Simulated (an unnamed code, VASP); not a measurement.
## SnSe in VASP and in the unnamed code

Contents of POSCAR:

```
SnSe
1.0
   11.5232750842      0.0000000000      0.0000000000
    0.0000000000      4.1133302617      0.0000000000
    0.0000000000      0.0000000000      4.5983493329
Sn Se
4 4
Direct
    0.1179098828      0.2500000000      0.1177042436
    0.3820901172      0.7500000000      0.6177042436
    0.6179098828      0.2500000000      0.3822957564
    0.8820901172      0.7500000000      0.8822957564
    0.3534145608      0.2500000000      0.0134790041
    0.1465854392      0.7500000000      0.5134790041
    0.8534145608      0.2500000000      0.4865209959
    0.6465854392      0.7500000000      0.9865209959
```

File INCAR.step1:

```
SYSTEM = SnSe
PREC     = Accurate       ! precision mode
ENCUT    = 520            ! plane-wave cutoff, eV
ISMEAR   = 0              ! smearing method
SIGMA    = 0.05           ! smearing width, eV
LREAL    = .FALSE.        ! projectors in reciprocal space
LASPH    = .TRUE.         ! aspherical terms in the spheres
NELM     = 60             ! most SCF steps
NBANDS   = 50             ! bands
GGA      = PE             ! functional
ALGO     = Normal         ! electronic algorithm
EDIFF    = 1E-4           ! SCF threshold, eV
LWAVE    = .TRUE.         ! write WAVECAR
LCHARG   = .FALSE.        ! write CHGCAR
KPAR     = 4
```

Contents of INCAR.step2:

```
SYSTEM = SnSe
PREC     = Accurate       ! precision mode
ENCUT    = 520            ! plane-wave cutoff, eV
EDIFF    = 1E-8           ! SCF threshold, eV
ISMEAR   = 0              ! smearing method
SIGMA    = 0.05           ! smearing width, eV
LREAL    = .FALSE.        ! projectors in reciprocal space
LASPH    = .TRUE.         ! aspherical terms in the spheres
NELM     = 60             ! most SCF steps
ALGO     = Normal         ! electronic algorithm
ISIF     = 2              ! what is computed and relaxed
LWAVE    = .FALSE.        ! write WAVECAR
LCHARG   = .FALSE.        ! write CHGCAR
METAGGA  = R2SCAN         ! meta-GGA
LMIXTAU  = .TRUE.       
IVDW     = 12             ! dispersion correction
VDW_S6   = 1.0          
VDW_S8   = 0.78981345   
VDW_A1   = 0.49484001   
VDW_A2   = 5.73083694   
LEFG     = .TRUE.       
NBANDS   = 50             ! bands
ISTART   = 1            
KPAR     = 4
```

Contents of KPOINTS:

```
Automatic mesh
0
G
  4 8 6
  0 0 0
```

Input for the unnamed code:

```yaml
crystal:
  lattice:
    - [11.5232750842, 0.0, 0.0]
    - [0.0, 4.1133302617, 0.0]
    - [0.0, 0.0, 4.5983493329]
  atoms:
    - { symbol: Sn, position: [0.1179098828, 0.25, 0.1177042436] }
    - { symbol: Sn, position: [0.3820901172, 0.75, 0.6177042436] }
    - { symbol: Sn, position: [0.6179098828, 0.25, 0.3822957564] }
    - { symbol: Sn, position: [0.8820901172, 0.75, 0.8822957564] }
    - { symbol: Se, position: [0.3534145608, 0.25, 0.0134790041] }
    - { symbol: Se, position: [0.1465854392, 0.75, 0.5134790041] }
    - { symbol: Se, position: [0.8534145608, 0.25, 0.4865209959] }
    - { symbol: Se, position: [0.6465854392, 0.75, 0.9865209959] }
basis:
  ecutwfc: 500
  ecutrho_ratio: 4
kpoints:
  mp_grid: { grid: [4, 8, 6] }
hamiltonian:
  xc: r2scan
  dispersion: d3bj
scf:
  occupations: { method: gaussian, width: 0.05 }
output:
  forces: true
  stress: true
  eigenvalues: true
  efg: { contact_densities: true, quadrupole_moments_barn: { Sn: -0.132 } }
```

Alike in both runs: task electric field gradients; functional r2SCAN; dispersion D3(BJ); k mesh 4 × 8 × 6; occupations gaussian, width 0.05 eV; no spin polarisation.

|  | VASP | unnamed code |
| --- | --- | --- |
| version | VASP 6.6.1 | unnamed code |
| potentials or method | VASP PAW PBE potentials, release 64 (Sn_d, Se) | scalar-relativistic, plane waves, PAW |
| plane-wave cutoff (eV) | 520 | 500 |
| valence electrons in the cell | 80 | 120 |

|  | VASP | unnamed code | unnamed code less VASP |
| --- | --- | --- | --- |
| gap on the k mesh at the Fermi level (eV) | 0.99 | 1.00 | +0.005 |
| least direct gap on the mesh (eV) | 1.33 | 1.34 | +0.014 |
| pressure (GPa) | 0.0 | 0.0 | -0.03 |
| rms of the force components (eV/Å) | 0.010 | 0.001 | -0.0090 |
| size of Vzz on the site where it differs most (V/Å²) | 112.7 | 116.8 | +4.18 |

VASP's potentials were made for PBE, not for r2SCAN. Atom by atom the forces differ by 0.010 eV/Å (rms over components). VASP's potentials hold 80 valence electrons a cell and the unnamed code's 120, so a difference there can come from the potentials and not from the codes. The unnamed code's warnings: dispersion damping borrowed.

Time and hardware:

- unnamed code: 49 s of wall time on 2 threads of an Intel Xeon Platinum 8375C (Ice Lake), started by `dft run input.yaml --threads 2 --pin off --max-ram 5120MiB --backend cpu --events-out ev --progress --plain --runs-dir out`.

Each run was timed once on a host shared with other jobs, which can slow it. A run may also have computed things that aren't shown. The unnamed code was a development build.
